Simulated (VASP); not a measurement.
A run of VASP 6.6.1 is set up as follows.

The input INCAR:

```
SYSTEM = Si62P
PREC     = Accurate       ! precision mode
ENCUT    = 520            ! plane-wave cutoff, eV
EDIFF    = 1E-6           ! SCF threshold, eV
ISMEAR   = 0              ! smearing method
SIGMA    = 0.02           ! smearing width, eV
LREAL    = Auto         
LASPH    = .True.         ! aspherical terms in the spheres
NELM     = 60             ! most SCF steps
ALGO     = Normal         ! electronic algorithm
ISIF     = 2              ! what is computed and relaxed
LWAVE    = .False.        ! write WAVECAR
LCHARG   = .False.        ! write CHGCAR
GGA      = PE             ! functional
NELECT   = 254.0        
NBANDS   = 164            ! bands
```

The input KPOINTS:

```
Automatic mesh
0
Gamma
  1 1 1
  0 0 0
```

File POSCAR:

```
Si62P
1.0
   10.8600000000      0.0000000000      0.0000000000
    0.0000000000     10.8600000000      0.0000000000
    0.0000000000      0.0000000000     10.8600000000
Si P
62 1
Direct
    0.4975836096      0.0025872007      0.0052878453
    0.6225380295      0.1328494475      0.1268373849
    0.7504790055      0.2548152855      0.0015697053
    0.8745900552      0.3784453039      0.1308117864
    0.7483532228      0.0017612339      0.2444734807
    0.8732321363      0.1224722836      0.3751642726
    0.0051981584     -0.0019734807     -0.0023000921
    0.1253907919      0.1256964088      0.1257161142
    0.2504760589      0.2497989871     -0.0006987109
    0.3742626151      0.3749394107      0.1261855433
    0.5021370166      0.4949305709     -0.0016485267
    0.6237511971      0.6254307551      0.1222197053
    0.7491921731      0.7508899632     -0.0010722836
    0.8745243094      0.8769860958      0.1217280847
    0.2466223757      0.0008827808      0.2545881215
    0.3827290055      0.1174764273      0.3802034991
    0.4993283610      0.2541601289      0.2552056169
    0.6280442910      0.3822252302      0.3777652855
    0.7526884899      0.5099239411      0.2524346225
    0.5158126151     -0.0158934622      0.4943947514
    0.6265151013      0.1213548803      0.6221081952
    0.7500906077      0.2508860958      0.4997975138
    0.8753264273      0.3792469613      0.6207927256
    0.7488422652      0.0009037753      0.7540165746
    0.8767190608      0.1269696133      0.8782325967
    0.0026286372      0.4974943831      0.0041930018
    0.1211171271      0.6256958564      0.1312813996
    0.2447867403      0.7493668508      0.0019251381
    0.3677925414      0.8770697053      0.1267013812
   -0.0002097606      0.2491011050      0.2513338858
    0.1277001842      0.3723009208      0.3755023941
    0.2507869245      0.5006172192      0.2516628913
    0.3778239411      0.6270138122      0.3753465930
    0.4990045120      0.7516758748      0.2448611418
    0.6443870166      0.8563410681      0.3659608656
   -0.0127901473     -0.0101834254      0.5042521179
    0.1203998158      0.1220976059      0.6253543278
    0.2539669429      0.2459015654      0.5006023941
    0.3781165746      0.3793840700      0.6251667587
    0.5103443831      0.5130631676      0.5045887661
    0.6379634438      0.6470805709      0.6299980663
    0.8531174033      0.8613148250      0.6288993554
    0.2518305709     -0.0006218232      0.7458471455
    0.3753577348      0.1245716390      0.8743210866
    0.5006000000      0.2479920810      0.7459107735
    0.6273280847      0.3737258748      0.8690645488
    0.7518779926      0.5053288214      0.7473855433
    0.8773799263      0.6225666667      0.8788137201
   -0.0099128913      0.7484218232      0.2522795580
    0.1183880295      0.8726572744      0.3773413444
   -0.0040133517      0.5038069982      0.4901466851
    0.1208668508      0.6243366483      0.6205527624
    0.2489812155      0.7499705341      0.4996276243
    0.3784498158      0.8733946593      0.6221273481
   -0.0021435543      0.2523647330      0.7482162983
    0.1253343462      0.3747616943      0.8744957643
    0.2478051565      0.5018756906      0.7480481584
    0.3725104052      0.6228825046      0.8789496317
    0.4981294659      0.7511197053      0.7548828729
    0.6216453959      0.8782848987      0.8796265193
   -0.0054103131      0.7476474217      0.7469817680
    0.1262172192      0.8723603131      0.8687824125
    0.8582683241      0.6422843462      0.3820951197
```

Potentials or basis: VASP PAW PBE potentials, release 64 (Si, P).

Run with:

```bash
$ cat potpaw_PBE.64/Si/POTCAR potpaw_PBE.64/P/POTCAR > POTCAR
$ mpirun -np 1 vasp_gam > vasp.out
```

(1) Predict the largest force.

Results:

(1) 0.564 eV/Å.

Caveat: the k points lie up to 0.58 Å⁻¹ apart; the cell carries a net charge on a neutralising background, which shifts energy and pressure.

Run time: the PBE single point behind this (63 atoms in its input) took 5.5 min of wall time on one MPI rank of Intel Xeon Platinum 8259CL (Skylake/Cascade Lake). The host was shared, so the time is rough.
